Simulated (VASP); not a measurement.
# KCl (Fm-3m) in VASP: G0W0 quasiparticle levels with PBE

Aim: the G0W0 quasiparticle levels of KCl with PBE.

Program: VASP 6.6.1. These are calculated values, not measurements. Logs are shortened: lines on timing, memory, paths and dates and some standing lists are left out, and cuts for length are marked.

## 1. The cell of the first run

Symmetry: Fm-3m, No. 225, cubic system. The conventional cell has a = 6.290 Å, b = 6.290 Å, c = 6.290 Å, α = 90.00°, β = 90.00°, γ = 90.00°. Within 4.1 Å of K (site symmetry m-3m) lie 6 Cl at 3.14 Å. Within 4.1 Å of Cl (site symmetry m-3m) lie 6 K at 3.14 Å.

## 2. G0W0 quasiparticle levels, PBE

POSCAR

```
KCl
1.0
    0.0000000000      3.1448483099      3.1448483099
    3.1448483099      0.0000000000      3.1448483099
    3.1448483099      3.1448483099      0.0000000000
K Cl
1 1
Direct
    0.0000000000      0.0000000000      0.0000000000
    0.5000000000      0.5000000000      0.5000000000
```

INCAR.step1

```
SYSTEM = KCl
PREC     = Accurate       ! precision mode
ENCUT    = 500            ! plane-wave cutoff, eV
EDIFF    = 1E-8           ! SCF threshold, eV
ISMEAR   = 0              ! smearing method
SIGMA    = 0.01           ! smearing width, eV
LREAL    = .FALSE.        ! projectors in reciprocal space
LASPH    = .TRUE.         ! aspherical terms in the spheres
NELM     = 60             ! most SCF steps
ALGO     = Normal         ! electronic algorithm
LWAVE    = .TRUE.         ! write WAVECAR
LCHARG   = .FALSE.        ! write CHGCAR
GGA      = PE             ! functional
```

INCAR.step2

```
SYSTEM = KCl
PREC     = Accurate       ! precision mode
ENCUT    = 500            ! plane-wave cutoff, eV
EDIFF    = 1E-8           ! SCF threshold, eV
ISMEAR   = 0              ! smearing method
SIGMA    = 0.01           ! smearing width, eV
LREAL    = .FALSE.        ! projectors in reciprocal space
LASPH    = .TRUE.         ! aspherical terms in the spheres
NELM     = 1              ! most SCF steps
ALGO     = Exact          ! electronic algorithm
LWAVE    = .TRUE.         ! write WAVECAR
LCHARG   = .FALSE.        ! write CHGCAR
GGA      = PE             ! functional
NBANDS   = 241            ! bands
LOPTICS  = .TRUE.         ! frequency-dependent dielectric function
ISTART   = 1
```

INCAR.step3

```
SYSTEM = KCl
PREC     = Accurate       ! precision mode
ENCUT    = 500            ! plane-wave cutoff, eV
EDIFF    = 1E-8           ! SCF threshold, eV
ISMEAR   = 0              ! smearing method
SIGMA    = 0.01           ! smearing width, eV
LREAL    = .FALSE.        ! projectors in reciprocal space
LASPH    = .TRUE.         ! aspherical terms in the spheres
ALGO     = EVGW0          ! electronic algorithm
LWAVE    = .FALSE.        ! write WAVECAR
LCHARG   = .FALSE.        ! write CHGCAR
GGA      = PE             ! functional
NELMGW   = 1            
NBANDS   = 241            ! bands
ENCUTGW  = 140.0          ! cutoff of the response function
NOMEGA   = 96             ! frequency points
PRECFOCK = Fast         
ISTART   = 1            
NBANDSGW = 16           
OMEGAMAX = 20
```

KPOINTS

```
regular mesh
0
G
  4 4 4
  0 0 0
```

Potentials or basis: VASP PAW PBE potentials, release 64 (K_sv_GW, Cl_GW).

Launch:

```bash
cat potpaw_PBE.64/K_sv_GW/POTCAR potpaw_PBE.64/Cl_GW/POTCAR > POTCAR
cp INCAR.step1 INCAR
mpirun -np 1 vasp_std > vasp.out
cp INCAR.step2 INCAR
mpirun -np 1 vasp_std > vasp.out
cp INCAR.step3 INCAR
mpirun -np 1 vasp_std > vasp.out
```

OUTCAR:

```text
SYSTEM = KCl
   PREC = Accurate
   ENCUT = 500
   EDIFF = 1E-8
   ISMEAR = 0
   LREAL = .FALSE.
   LASPH = .TRUE.
   GGA = PE
   NELMGW = 1
   ENCUTGW = 140.0
   PRECFOCK = Fast
   ISTART = 1

 ion  position               nearest neighbor table
   1  0.000  0.000  0.000-
   2  0.500  0.500  0.500-

  LATTYP: Found a face centered cubic cell.
 ALAT       =     6.2896966198

  Lattice vectors:

 A1 = (   0.0000000000,   3.1448483099,   3.1448483099)
 A2 = (   3.1448483099,   0.0000000000,   3.1448483099)
 A3 = (   3.1448483099,   3.1448483099,   0.0000000000)

Analysis of symmetry for initial positions (statically):
=====================================================================
 Subroutine PRICEL returns:
 Original cell was already a primitive cell.

 Routine SETGRP: Setting up the symmetry group for a
 face centered cubic supercell.

 Subroutine GETGRP returns: Found 48 space group operations
 (whereof 48 operations were pure point group operations)
 out of a pool of 48 trial point group operations.

The static configuration has the point symmetry O_h .

Analysis of symmetry for dynamics (positions and initial velocities):
=====================================================================
 Subroutine PRICEL returns:
 Original cell was already a primitive cell.

 Routine SETGRP: Setting up the symmetry group for a
 face centered cubic supercell.

 Subroutine GETGRP returns: Found 48 space group operations
 (whereof 48 operations were pure point group operations)
 out of a pool of 48 trial point group operations.

The dynamic configuration has the point symmetry O_h .

 Subroutine INISYM returns: Found 48 space group operations
 (whereof 48 operations are pure point group operations),
 and found     1 'primitive' translations

----------------------------------------------------------------------------------------

                                     Primitive cell

  volume of cell :      62.2055

  direct lattice vectors                    reciprocal lattice vectors
     0.000000000  3.144848310  3.144848310    -0.158990180  0.158990180  0.158990180
     3.144848310  0.000000000  3.144848310     0.158990180 -0.158990180  0.158990180
     3.144848310  3.144848310  0.000000000     0.158990180  0.158990180 -0.158990180

  length of vectors
     4.447487131  4.447487131  4.447487131     0.275379070  0.275379070  0.275379070

  position of ions in fractional coordinates (direct lattice)
     0.000000000  0.000000000  0.000000000
     0.500000000  0.500000000  0.500000000

  ion indices of the primitive-cell ions
   primitive index   ion index
                 1           1
                 2           2

----------------------------------------------------------------------------------------

 KPOINTS: regular mesh

Automatic generation of k-mesh.
 Grid dimensions read from file:
 generate k-points for:    4    4    4

 Generating k-lattice:

  Cartesian coordinates                     Fractional coordinates (reciprocal lattice)
    -0.039747545  0.039747545  0.039747545     0.250000000  0.000000000  0.000000000
     0.039747545 -0.039747545  0.039747545     0.000000000  0.250000000  0.000000000
     0.039747545  0.039747545 -0.039747545     0.000000000  0.000000000  0.250000000

  Length of vectors
     0.068844768  0.068844768  0.068844768

  Shift w.r.t. Gamma in fractional coordinates (k-lattice)
     0.000000000  0.000000000  0.000000000

 Subroutine IBZKPT returns following result:
 ===========================================

 Found      8 irreducible k-points:

 Following reciprocal coordinates:
            Coordinates               Weight
  0.000000  0.000000  0.000000      1.000000
  0.250000  0.000000  0.000000      8.000000
  0.500000  0.000000  0.000000      4.000000
  0.250000  0.250000  0.000000      6.000000
  0.500000  0.250000  0.000000     24.000000
 -0.250000  0.250000  0.000000     12.000000
  0.500000  0.500000  0.000000      3.000000
 -0.250000  0.500000  0.250000      6.000000
   k-points           NKPTS =      8   k-points in BZ     NKDIM =     64   number of bands    NBANDS=    241
   number of dos      NEDOS =    301   number of ions     NIONS =      2
   total plane-waves  NPLWV =  32768
   dimension x,y,z NGX =    32 NGY =   32 NGZ =   32
   dimension x,y,z NGXF=    64 NGYF=   64 NGZF=   64
   ions per type =               1   1
   NGX,Y,Z   is equivalent  to a cutoff of  11.96, 11.96, 11.96 a.u.
   NGXF,Y,Z  is equivalent  to a cutoff of  23.92, 23.92, 23.92 a.u.
 SYSTEM =  KCl
   PREC   = accura    normal or accurate (medium, high low for compatibility)
   ISTART =      1    job   : 0-new  1-cont  2-samecut
   ICHARG =      0    charge: 1-file 2-atom 10-const
   ISPIN  =      1    spin polarized calculation?
   LNONCOLLINEAR =      F non collinear calculations
   LSORBIT =      F    spin-orbit coupling
   LASPH  =      T    aspherical Exc in radial PAW
   ENCUT  =  500.0 eV  36.75 Ry    6.06 a.u.   8.11  8.11  8.11*2*pi/ulx,y,z
   NELM   =     60;   NELMIN=  2; NELMDL=  0     # of ELM steps
   EDIFF  = 0.1E-07   stopping-criterion for ELM
   LREAL  =      F    real-space projection
   EDIFFG = 0.1E-06   stopping-criterion for IOM
   NSW    =      0    number of steps for IOM
   IBRION =     -1    ionic relax: 0-MD 1-quasi-New 2-CG
   NFREE  =      0    steps in history (QN), initial steepest desc. (CG)
   ISIF   =      0    stress and relaxation
   ISYM   =      3    0-nonsym 1-usesym 2-fastsym
   POTIM  = 0.5000    time-step for ionic-motion
   TEBEG  =    0.0;   TEEND  =   0.0 temperature during run
   PSTRESS=    0.0 pullay stress
   NELECT =      16.0000    total number of electrons
   NUPDOWN=      -1.0000    fix difference up-down
   EMIN   =  10.00;   EMAX   =-10.00  energy-range for DOS
   EFERMI =   0.00;   METHOD = LEGACY
   ISMEAR =     0;   SIGMA  =   0.01  broadening in eV -4-tet -1-fermi 0-gaus
   EFERMI_NEDOS =   21; number of points for ismear=-14 and -15
   IALGO  =     38    algorithm
   IMIX   =      4    mixing-type and parameters
     AMIX     =   0.40;   BMIX     =  1.00
     AMIX_MAG =   1.60;   BMIX_MAG =  1.00
  volume/ion in A,a.u.               =      31.10       209.89
  Fermi-wavevector in a.u.,A,eV,Ry     =   1.041130  1.967451 14.748069  1.083952
  Thomas-Fermi vector in A             =   2.175737
   LORBIT       =      0    0 simple, 1 ext, 2 COOP (PROOUT), +10 PAW based schemes
   GGA     = PE    functional components
   LHFCALC =     T    Hartree Fock is set to
   PRECFOCK=fast      Normal, Fast or Accurate (Low or Medium for compatibility)
   ENCUT4O =  -1.0   cutoff for four orbital integrals eV
   NKREDX  =     1    reduce k-point grid by
   NKREDY  =     1    reduce k-point grid by
   NKREDZ  =     1    reduce k-point grid by
   AEXX    =    1.0000 exact exchange contribution
   HFSCREEN=    0.0000 screening length (either q_TF or 0.3 A-1)
   HFSCREENC=   0.0000 screening length for correlation (either q_TF or 0.3 A-1)
   ENCUTFOCK=  -1.0 apply spherical cutoff to Coloumb kernel
   IVDW    =     0    specifies the selected vdW correction
   LEPSILON=     F    determine dielectric tensor
   LRPA    =     F    only Hartree local field effects (RPA)
   LRPAFORCE           =     F    calculate RPA forces
   ENCUTGW             = 140.0    cutoff for response function in eV
   ENCUTGWSOFT         = 112.0    soft cutoff for Coulomb kernel in GW response function in eV
   ENCUTLF             =  -1.0    cutoff for local field effects
   NELMGW              =     1    number of iterations in solving QP/BSE equation
   NELMHF              =     1    number of iterations in the inner HF iteration
   NKREDLFX            =     1    NKREDLFY  =   1   NKREDLFZ  =   1
 non-spin polarized calculation
 Gauss-broadening in eV      SIGMA  =   0.01
  energy-cutoff  :      500.00
  volume of cell :       62.21
 maximum number of plane-waves:      1604
  NGX = 18; NGY = 18; NGZ = 18
   NGX = 17   NGY = 17   NGZ = 17
 maximum number of plane-waves:       259
 NGX is ok and might be reduce to    18

 QP shifts <psi_nk| G(iteration)W_0 |psi_nk>: iteration 1
 for sc-GW calculations column KS-energies equals QP-energies in previous step
 and V_xc(KS)=  KS-energies - (<T + V_ion + V_H > + <T+V_H+V_ion>^1  + <V_x>^1)

 k-point   1 :       0.0000    0.0000    0.0000
  band No.  KS-energies  QP-energies   sigma(KS)   V_xc(KS)     V^pw_x(r,r')   Z            occupation Imag(sigma)

      1     -27.8198     -29.6740     -21.5415     -18.5123     -30.7364       0.6121       2.0000       0.4125
      2     -12.7530     -14.4682     -17.4112     -15.1911     -24.3594       0.7726       2.0000       1.2412
      3     -11.2805     -14.5051     -21.8067     -17.8350     -24.6921       0.8119       2.0000       0.0558
      4     -11.2805     -14.5051     -21.8067     -17.8350     -24.6921       0.8119       2.0000       0.0558
      5     -11.2805     -14.5051     -21.8067     -17.8350     -24.6921       0.8119       2.0000       0.0558
      6      -0.6321      -2.7043     -16.7980     -14.1932     -18.6387       0.7955       2.0000       0.0365
[... 8 lines left out ...]
     15      12.3438      12.5103      -4.0804      -4.2869      -0.6811       0.8062       0.0000      -0.1189
     16      15.3706      18.3336     -10.1073     -13.8477      -6.0417       0.7922       0.0000      -0.0990

 k-point   2 :       0.2500    0.0000    0.0000
  band No.  KS-energies  QP-energies   sigma(KS)   V_xc(KS)     V^pw_x(r,r')   Z            occupation Imag(sigma)

      1     -27.8145     -29.6674     -21.5462     -18.5217     -30.7442       0.6126       2.0000       0.4067
      2     -12.8521     -14.7399     -17.6715     -15.2561     -24.2996       0.7816       2.0000       1.1466
      3     -11.2852     -14.5082     -21.7953     -17.8256     -24.6785       0.8119       2.0000       0.0539
      4     -11.2852     -14.5082     -21.7953     -17.8256     -24.6785       0.8119       2.0000       0.0539
      5     -11.1546     -14.1660     -21.5546     -17.7980     -24.7510       0.8016       2.0000       0.1246
      6      -1.2194      -3.3803     -15.8509     -13.1321     -17.6941       0.7948       2.0000       0.0392
[... 8 lines left out ...]
     15      12.8649      15.0552      -8.2428     -10.8998      -4.5445       0.8243       0.0000      -0.0806
     16      13.6460      15.9842      -8.8060     -11.6564      -5.0034       0.8203       0.0000      -0.0852

 k-point   3 :       0.5000    0.0000    0.0000
  band No.  KS-energies  QP-energies   sigma(KS)   V_xc(KS)     V^pw_x(r,r')   Z            occupation Imag(sigma)

      1     -27.8091     -29.6593     -21.5511     -18.5312     -30.7521       0.6127       2.0000       0.4010
      2     -12.9387     -14.9140     -17.8497     -15.2914     -24.2485       0.7721       2.0000       1.0769
      3     -11.2898     -14.5101     -21.7841     -17.8165     -24.6651       0.8117       2.0000       0.0518
      4     -11.2898     -14.5101     -21.7841     -17.8165     -24.6651       0.8117       2.0000       0.0518
      5     -11.0402     -13.8734     -21.3904     -17.7934     -24.8030       0.7877       2.0000       0.1662
      6      -1.6870      -3.9346     -15.3313     -12.4994     -17.2329       0.7937       2.0000       0.0441
[... 74 lines left out ...]
      1     -27.8060     -29.6588     -21.5555     -18.5366     -30.7565       0.6137       2.0000       0.4053
      2     -12.6535     -14.4446     -17.5038     -15.3397     -24.4611       0.8276       2.0000       1.2601
      3     -11.4233     -14.6367     -21.5164     -17.5165     -24.4210       0.8034       2.0000       0.0725
      4     -11.3365     -14.5413     -21.7002     -17.7167     -24.5927       0.8045       2.0000       0.0624
      5     -11.3365     -14.5413     -21.7002     -17.7167     -24.5927       0.8045       2.0000       0.0624
      6      -1.2907      -3.4961     -16.0816     -13.3091     -17.9851       0.7955       2.0000       0.0400
[... 8 lines left out ...]
     15      10.9853      13.8482      -9.1492     -12.6199      -5.6068       0.8249       0.0000      -0.0560
     16      13.2993      14.1910      -6.9810      -8.1014      -3.1007       0.7959       0.0000      -0.1435

 k-point   8 :      -0.2500    0.5000    0.2500
  band No.  KS-energies  QP-energies   sigma(KS)   V_xc(KS)     V^pw_x(r,r')   Z            occupation Imag(sigma)

      1     -27.8059     -29.6589     -21.5552     -18.5368     -30.7567       0.6139       2.0000       0.4032
      2     -12.7493     -14.6763     -17.6863     -15.3536     -24.3903       0.8261       2.0000       1.1844
      3     -11.3798     -14.5862     -21.6073     -17.6165     -24.5060       0.8034       2.0000       0.0673
      4     -11.3798     -14.5862     -21.6073     -17.6165     -24.5060       0.8034       2.0000       0.0673
      5     -11.1915     -14.2509     -21.6121     -17.8064     -24.7347       0.8039       2.0000       0.1065
      6      -1.1196      -3.2663     -16.1633     -13.4569     -18.0411       0.7932       2.0000       0.0396
[... 8 lines left out ...]
     15      11.3432      12.9297      -7.8244      -9.7275      -4.3528       0.8337       0.0000      -0.0592
     16      12.0930      13.9573      -8.0877     -10.3813      -4.4002       0.8128       0.0000      -0.0849
```

Wall time 4.7 min (1 thread of AMD EPYC 9R45 (Zen 5), shared host); peak memory 0.76 GiB.

What came out:

```
Quasiparticle gap                                   : 7.96 eV
Least direct quasiparticle gap                      : 7.96 eV
Band gap of the starting levels on the mesh         : 5.19 eV
Least direct gap of the starting levels on the mesh : 5.19 eV
```

Caveat: the k points lie up to 0.43 Å⁻¹ apart; bands, screening cutoff and mesh are small and nothing is extrapolated, so the quasiparticle values aren't converged.
